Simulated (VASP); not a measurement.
Here is a VASP 6.6.1 calculation.

File INCAR:

```
SYSTEM = CdF2
PREC = Accurate ; ENCUT = 600
EDIFF = 1E-6 ; ISMEAR = 0
SIGMA = 0.1 ; LREAL = .False.
LASPH = .True. ; NELM = 80
ALGO = Normal ; ISIF = 3
LWAVE = .False. ; LCHARG = .False.
GGA = PE ; IBRION = 2
NSW = 90 ; EDIFFG = -0.04
```

The input KPOINTS:

```
regular mesh
0
Gamma
  6 6 6
  0 0 0
```

The input POSCAR:

```
CdF2
1.0
    1.8445472800      1.0649498700      3.3080235800
   -1.8445472800      1.0649498700      3.3080235800
    0.0000000000     -2.1298997400      3.3080235800
Cd F
1 2
Direct
    0.0000000000      0.0000000000      0.0000000000
    0.1707054200      0.1707054200      0.1707054200
    0.8292945800      0.8292945800      0.8292945800
```

Potentials or basis: VASP PAW PBE potentials, release 64 (Cd, F).

Run with:

```console
$ cat potpaw_PBE.64/Cd/POTCAR potpaw_PBE.64/F/POTCAR > POTCAR
$ mpirun -np 1 vasp_std > vasp.out
```

Task: Predict the relaxed volume.

Result: 13.80 Å³/atom.

Task: What does it give for the band gap on the k mesh?

Result: 2.89 eV (least direct gap 3.43 eV).

Task: What does it give for the space group after relaxing (to 0.1 Å)?

Result: Fm-3m (No. 225).

Forces in eV/Å, atoms in the order of the input:
```
Cd   0.000  0.000  0.000
F    0.000  0.000  0.020
F    0.000  0.000 -0.020
```

A k mesh can miss the band edges.

Timing: the PBE cell relaxation behind this (3 atoms in its input) took 2.3 min of wall time on one MPI rank of Intel Xeon 6975P-C (Granite Rapids). The host was shared with other jobs, which can slow a run.
